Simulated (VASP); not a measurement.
# MgCdC4N4 (P-43m) in VASP: a series of runs, part 2 of 3

VASP 6.6.1.

### 3 Single point, PBE

This run uses another cell than the first one, of 24.78 Å³/atom.

The input, INCAR:

```
SYSTEM = MgCdC4N4
ALGO = Normal
EDIFF = 1E-6
ENCUT = 840
GGA = PE
GGA_COMPAT = .False.
ISIF = 2
ISMEAR = 0
LASPH = .True.
LCHARG = .False.
LREAL = .False.
LWAVE = .False.
NBANDS = 44
NELM = 120
PREC = Accurate
SIGMA = 0.02
```

The input, KPOINTS:

```
k-points
0
Gamma
  4 4 4
  0 0 0
```

The input, POSCAR:

```
MgCdC4N4
1.0
    6.2813013570      0.0000000000      0.0000000000
    0.0000000000      6.2813013570      0.0000000000
    0.0000000000      0.0000000000      6.2813013570
Mg Cd C N
1 1 4 4
Direct
    0.5000000000      0.5000000000      0.5000000000
    0.0000000000      0.0000000000      0.0000000000
    0.2047226322      0.2047226322      0.2047226322
    0.2047226322      0.7952773678      0.7952773678
    0.7952773678      0.2047226322      0.7952773678
    0.7952773678      0.7952773678      0.2047226322
    0.3117288946      0.3117288946      0.3117288946
    0.3117288946      0.6882711054      0.6882711054
    0.6882711054      0.3117288946      0.6882711054
    0.6882711054      0.6882711054      0.3117288946
```

Potentials or basis: VASP PAW PBE potentials, release 64 (Mg_sv, Cd_sv_GW, C, N).

Started as:

```sh
cat potpaw_PBE.64/Mg_sv/POTCAR potpaw_PBE.64/Cd_sv_GW/POTCAR potpaw_PBE.64/C/POTCAR potpaw_PBE.64/N/POTCAR > POTCAR
mpirun -np 1 vasp_std > vasp.out
```

OUTCAR:

```text
SYSTEM = MgCdC4N4
   EDIFF = 1E-6
   ENCUT = 840
   GGA = PE
   ISIF = 2
   ISMEAR = 0
   LASPH = .True.
   LREAL = .False.
   NELM = 120
   PREC = Accurate

 ion  position               nearest neighbor table
   1  0.500  0.500  0.500-
   2  0.000  0.000  0.000-   3 2.23   4 2.23   5 2.23   6 2.23
   3  0.205  0.205  0.205-   7 1.16   2 2.23
   4  0.205  0.795  0.795-   8 1.16   2 2.23
   5  0.795  0.205  0.795-   9 1.16   2 2.23
   6  0.795  0.795  0.205-  10 1.16   2 2.23
   7  0.312  0.312  0.312-   3 1.16
   8  0.312  0.688  0.688-   4 1.16
   9  0.688  0.312  0.688-   5 1.16
[... 671 lines left out ...]
  in kB        3.4429934      3.4429934      3.4429934     -0.0000000      0.0000000     -0.0000000
  external PRESSURE =       3.4429934 kB  Pullay stress =       0.0000000 kB

 VOLUME and BASIS-vectors are now :
 -----------------------------------------------------------------------------
  energy-cutoff  :      840.00
  volume of cell :      247.83
      direct lattice vectors                 reciprocal lattice vectors
     6.281301357  0.000000000  0.000000000     0.159202678  0.000000000  0.000000000
     0.000000000  6.281301357  0.000000000     0.000000000  0.159202678  0.000000000
     0.000000000  0.000000000  6.281301357     0.000000000  0.000000000  0.159202678

 POSITION                                       TOTAL-FORCE (eV/Angst)
 -----------------------------------------------------------------------------------
      3.14065      3.14065      3.14065         0.000000     -0.000000      0.000000
      0.00000      0.00000      0.00000        -0.000000     -0.000000      0.000000
      1.28592      1.28592      1.28592        -0.233628     -0.233628     -0.233628
      1.28592      4.99538      4.99538        -0.233628      0.233628      0.233628
      4.99538      1.28592      4.99538         0.233628     -0.233628      0.233628
      4.99538      4.99538      1.28592         0.233628      0.233628     -0.233628
      1.95806      1.95806      1.95806         0.226011      0.226011      0.226011
      1.95806      4.32324      4.32324         0.226011     -0.226011     -0.226011
      4.32324      1.95806      4.32324        -0.226011      0.226011     -0.226011
      4.32324      4.32324      1.95806        -0.226011     -0.226011      0.226011
 -----------------------------------------------------------------------------------
    total drift:                                0.000000      0.000000     -0.000000

  FREE ENERGIE OF THE ION-ELECTRON SYSTEM (eV)
  ---------------------------------------------------
  free  energy   TOTEN  =       -71.9456807055 eV

  energy  without entropy=      -71.9456807055  energy(sigma->0) =      -71.94568071
```

It took 6.8 min on 1 thread of Intel Xeon Platinum 8375C at 2.90GHz (Ice Lake), shared host; peak memory 0.64 GiB.

What came out:

| Item | Value |
| --- | --- |
| Free energy | -71.9457 eV |
| Pressure | 0.3 GPa |
| Largest force | 0.405 eV/Å |
| Band gap on the k mesh | 6.15 eV (least direct gap 6.29 eV) |

Forces in eV/Å, atoms in the order of the input:
```
Mg   0.000  0.000  0.000
Cd   0.000  0.000  0.000
C   -0.234 -0.234 -0.234
C   -0.234  0.234  0.234
C    0.234 -0.234  0.234
C    0.234  0.234 -0.234
N    0.226  0.226  0.226
N    0.226 -0.226 -0.226
N   -0.226  0.226 -0.226
N   -0.226 -0.226  0.226
```

A k mesh can miss the band edges.

### 4 Single point, PBE

This run uses another cell than the first one, of 24.78 Å³/atom.

The input, INCAR:

```
ALGO = Normal
EDIFF = 1E-6
ENCUT = 600
GGA = PE
GGA_COMPAT = F
ISIF = 2
ISMEAR = 0
LASPH = T
LCHARG = F
LREAL = F
LWAVE = F
NBANDS = 36
NELM = 120
PREC = Accurate
SIGMA = 0.02
```

The input, KPOINTS:

```
Automatic mesh
0
Gamma
  4 4 4
  0.5 0.5 0.5
```

POSCAR is that of step 3.

Potentials or basis: VASP PAW PBE potentials, release 64 (Mg, Cd, C, N).

Started as:

```sh
cat potpaw_PBE.64/Mg/POTCAR potpaw_PBE.64/Cd/POTCAR potpaw_PBE.64/C/POTCAR potpaw_PBE.64/N/POTCAR > POTCAR
mpirun -np 1 vasp_std > vasp.out
```

OUTCAR:

```text
EDIFF = 1E-6
   ENCUT = 600
   GGA = PE
   ISIF = 2
   ISMEAR = 0
   LASPH = T
   LREAL = F
   NELM = 120
   PREC = Accurate

 ion  position               nearest neighbor table
   1  0.500  0.500  0.500-   7 2.05   8 2.05   9 2.05  10 2.05
   2  0.000  0.000  0.000-   3 2.23   4 2.23   5 2.23   6 2.23
   3  0.205  0.205  0.205-   7 1.16   2 2.23
   4  0.205  0.795  0.795-   8 1.16   2 2.23
   5  0.795  0.205  0.795-   9 1.16   2 2.23
   6  0.795  0.795  0.205-  10 1.16   2 2.23
   7  0.312  0.312  0.312-   3 1.16   1 2.05
   8  0.312  0.688  0.688-   4 1.16   1 2.05
   9  0.688  0.312  0.688-   5 1.16   1 2.05
  10  0.688  0.688  0.312-   6 1.16   1 2.05

  LATTYP: Found a simple cubic cell.
 ALAT       =     6.2813013570

  Lattice vectors:

 A1 = (   6.2813013570,   0.0000000000,   0.0000000000)
 A2 = (   0.0000000000,   6.2813013570,   0.0000000000)
 A3 = (   0.0000000000,   0.0000000000,   6.2813013570)

Analysis of symmetry for initial positions (statically):
=====================================================================
 Subroutine PRICEL returns:
 Original cell was already a primitive cell.

 Routine SETGRP: Setting up the symmetry group for a
 simple cubic supercell.

 Subroutine GETGRP returns: Found 24 space group operations
 (whereof 24 operations were pure point group operations)
 out of a pool of 48 trial point group operations.

The static configuration has the point symmetry T_d .

Analysis of symmetry for dynamics (positions and initial velocities):
=====================================================================
 Subroutine PRICEL returns:
 Original cell was already a primitive cell.

 Routine SETGRP: Setting up the symmetry group for a
 simple cubic supercell.

 Subroutine GETGRP returns: Found 24 space group operations
 (whereof 24 operations were pure point group operations)
 out of a pool of 48 trial point group operations.

The dynamic configuration has the point symmetry T_d .

 Subroutine INISYM returns: Found 24 space group operations
 (whereof 24 operations are pure point group operations),
 and found     1 'primitive' translations

----------------------------------------------------------------------------------------

                                     Primitive cell

  volume of cell :     247.8272

  direct lattice vectors                    reciprocal lattice vectors
     6.281301357  0.000000000  0.000000000     0.159202678  0.000000000  0.000000000
     0.000000000  6.281301357  0.000000000     0.000000000  0.159202678  0.000000000
     0.000000000  0.000000000  6.281301357     0.000000000  0.000000000  0.159202678

  length of vectors
     6.281301357  6.281301357  6.281301357     0.159202678  0.159202678  0.159202678

  position of ions in fractional coordinates (direct lattice)
     0.500000000  0.500000000  0.500000000
     0.000000000  0.000000000  0.000000000
     0.204722632  0.204722632  0.204722632
     0.204722632  0.795277368  0.795277368
     0.795277368  0.204722632  0.795277368
     0.795277368  0.795277368  0.204722632
     0.311728895  0.311728895  0.311728895
     0.311728895  0.688271105  0.688271105
[... 46 lines left out ...]
  0.375000  0.375000  0.125000     24.000000
  0.375000  0.375000  0.375000      8.000000
   k-points           NKPTS =      4   k-points in BZ     NKDIM =      4   number of bands    NBANDS=     36
   number of dos      NEDOS =    301   number of ions     NIONS =     10
   total plane-waves  NPLWV = 125000
   dimension x,y,z NGX =    50 NGY =   50 NGZ =   50
   dimension x,y,z NGXF=   100 NGYF=  100 NGZF=  100
   ions per type =               1   1   4   4
   NGX,Y,Z   is equivalent  to a cutoff of  13.23, 13.23, 13.23 a.u.
   NGXF,Y,Z  is equivalent  to a cutoff of  26.47, 26.47, 26.47 a.u.
 SYSTEM =  unknown system
   PREC   = accura    normal or accurate (medium, high low for compatibility)
   ISTART =      0    job   : 0-new  1-cont  2-samecut
   ICHARG =      2    charge: 1-file 2-atom 10-const
   ISPIN  =      1    spin polarized calculation?
   LNONCOLLINEAR =      F non collinear calculations
   LSORBIT =      F    spin-orbit coupling
   LASPH  =      T    aspherical Exc in radial PAW
   ENCUT  =  600.0 eV  44.10 Ry    6.64 a.u.  12.55 12.55 12.55*2*pi/ulx,y,z
   NELM   =    120;   NELMIN=  2; NELMDL= -5     # of ELM steps
   EDIFF  = 0.1E-05   stopping-criterion for ELM
   LREAL  =      F    real-space projection
   EDIFFG = 0.1E-04   stopping-criterion for IOM
   NSW    =      0    number of steps for IOM
   IBRION =     -1    ionic relax: 0-MD 1-quasi-New 2-CG
   NFREE  =      0    steps in history (QN), initial steepest desc. (CG)
   ISIF   =      2    stress and relaxation
   ISYM   =      2    0-nonsym 1-usesym 2-fastsym
   POTIM  = 0.5000    time-step for ionic-motion
   TEBEG  =    0.0;   TEEND  =   0.0 temperature during run
   PSTRESS=    0.0 pullay stress
   NELECT =      50.0000    total number of electrons
   NUPDOWN=      -1.0000    fix difference up-down
   EMIN   =  10.00;   EMAX   =-10.00  energy-range for DOS
   EFERMI =   0.00;   METHOD = LEGACY
   ISMEAR =     0;   SIGMA  =   0.02  broadening in eV -4-tet -1-fermi 0-gaus
   EFERMI_NEDOS =   21; number of points for ismear=-14 and -15
   IALGO  =     38    algorithm
   IMIX   =      4    mixing-type and parameters
     AMIX     =   0.40;   BMIX     =  1.00
     AMIX_MAG =   1.60;   BMIX_MAG =  1.00
  volume/ion in A,a.u.               =      24.78       167.24
  Fermi-wavevector in a.u.,A,eV,Ry     =   0.960171  1.814460 12.543594  0.921928
  Thomas-Fermi vector in A             =   2.089432
   LORBIT       =      0    0 simple, 1 ext, 2 COOP (PROOUT), +10 PAW based schemes
   GGA     = PE    functional components
   LHFCALC =     F    Hartree Fock is set to
   AEXX    =    0.0000 exact exchange contribution
   IVDW    =     0    specifies the selected vdW correction
   LEPSILON=     F    determine dielectric tensor
   LRPA    =     F    only Hartree local field effects (RPA)
 non-spin polarized calculation
 Gauss-broadening in eV      SIGMA  =   0.02
  energy-cutoff  :      600.00
  volume of cell :      247.83
 maximum number of plane-waves:      8283
 NGX is ok and might be reduce to    50

 number of electron      50.0000005 magnetization

 Free energy of the ion-electron system (eV)
  ---------------------------------------------------
  ext. energy  EPLUGINS =         0.00000000
  ---------------------------------------------------
  free energy    TOTEN  =       -71.84409443 eV

  energy without entropy =      -71.84409443  energy(sigma->0) =      -71.84409443

 E-fermi :  -4.4231     XC(G=0):  -6.4096

 val. band max:       -4.5646121828   @ k =   0.3750   0.3750   0.1250
 cond. band min:       1.6313790758   @ k =   0.1250   0.1250   0.1250
 fundamental gap:      6.1959912586
 Fermi energy:        -4.4231352685

 k-point     1 :       0.1250    0.1250    0.1250
  band No.  band energies     occupation
      1     -19.4124      2.00000
      2     -19.3453      2.00000
      3     -19.3435      2.00000
      4     -19.3435      2.00000
      5     -10.0879      2.00000
      6     -10.0597      2.00000
[... 145 lines left out ...]
     35       4.4163      0.00000
     36       4.9652      0.00000

------------------------ aborting loop because EDIFF is reached ----------------------------------------

  FORCE on cell =-STRESS in cart. coord.  units (eV):
  Direction    XX          YY          ZZ          XY          YZ          ZX
  --------------------------------------------------------------------------------------
  -------------------------------------------------------------------------------------
  Total        0.5268793      0.5268793      0.5268793     -0.0000000     -0.0000000      0.0000000
  in kB        3.4062207      3.4062207      3.4062207     -0.0000000     -0.0000000      0.0000000
  external PRESSURE =       3.4062207 kB  Pullay stress =       0.0000000 kB

 VOLUME and BASIS-vectors are now :
 -----------------------------------------------------------------------------
  energy-cutoff  :      600.00
  volume of cell :      247.83
      direct lattice vectors                 reciprocal lattice vectors
     6.281301357  0.000000000  0.000000000     0.159202678  0.000000000  0.000000000
     0.000000000  6.281301357  0.000000000     0.000000000  0.159202678  0.000000000
     0.000000000  0.000000000  6.281301357     0.000000000  0.000000000  0.159202678

 POSITION                                       TOTAL-FORCE (eV/Angst)
 -----------------------------------------------------------------------------------
      3.14065      3.14065      3.14065         0.000000     -0.000000     -0.000000
      0.00000      0.00000      0.00000         0.000000     -0.000000     -0.000000
      1.28592      1.28592      1.28592        -0.202379     -0.202379     -0.202379
      1.28592      4.99538      4.99538        -0.202379      0.202379      0.202379
      4.99538      1.28592      4.99538         0.202379     -0.202379      0.202379
      4.99538      4.99538      1.28592         0.202379      0.202379     -0.202379
      1.95806      1.95806      1.95806         0.241540      0.241540      0.241540
      1.95806      4.32324      4.32324         0.241540     -0.241540     -0.241540
      4.32324      1.95806      4.32324        -0.241540      0.241540     -0.241540
      4.32324      4.32324      1.95806        -0.241540     -0.241540      0.241540
 -----------------------------------------------------------------------------------
    total drift:                                0.000000      0.000000     -0.000000

  FREE ENERGIE OF THE ION-ELECTRON SYSTEM (eV)
  ---------------------------------------------------
  free  energy   TOTEN  =       -71.8440944343 eV

  energy  without entropy=      -71.8440944343  energy(sigma->0) =      -71.84409443
```

It took 70 s on 1 thread of Intel Xeon 8481C, shared host; peak memory 0.37 GiB.

What came out:

```yaml
Free_energy: -71.8441 eV
Pressure: 0.3 GPa
Largest_force: 0.418 eV/Å
Band_gap_on_the_k_mesh: 6.20 eV (least direct gap 6.28 eV)
```

Forces in eV/Å, atoms in the order of the input:
```
Mg   0.000  0.000  0.000
Cd   0.000  0.000  0.000
C   -0.202 -0.202 -0.202
C   -0.202  0.202  0.202
C    0.202 -0.202  0.202
C    0.202  0.202 -0.202
N    0.242  0.242  0.242
N    0.242 -0.242 -0.242
N   -0.242  0.242 -0.242
N   -0.242 -0.242  0.242
```

Levels at points of the mesh, in eV from the valence-band top:
```csv
k point,band 21,band 22,band 23,band 24,band 25,band 26,band 27,band 28,band 29,band 30
"(0.12, 0.12, 0.12)",-0.79,-0.73,-0.13,-0.08,-0.08,6.20,6.30,6.30,6.91,6.91
```

Caveat: a shifted mesh leaves out Γ, where band edges can lie.

[end of part 2 of 3]
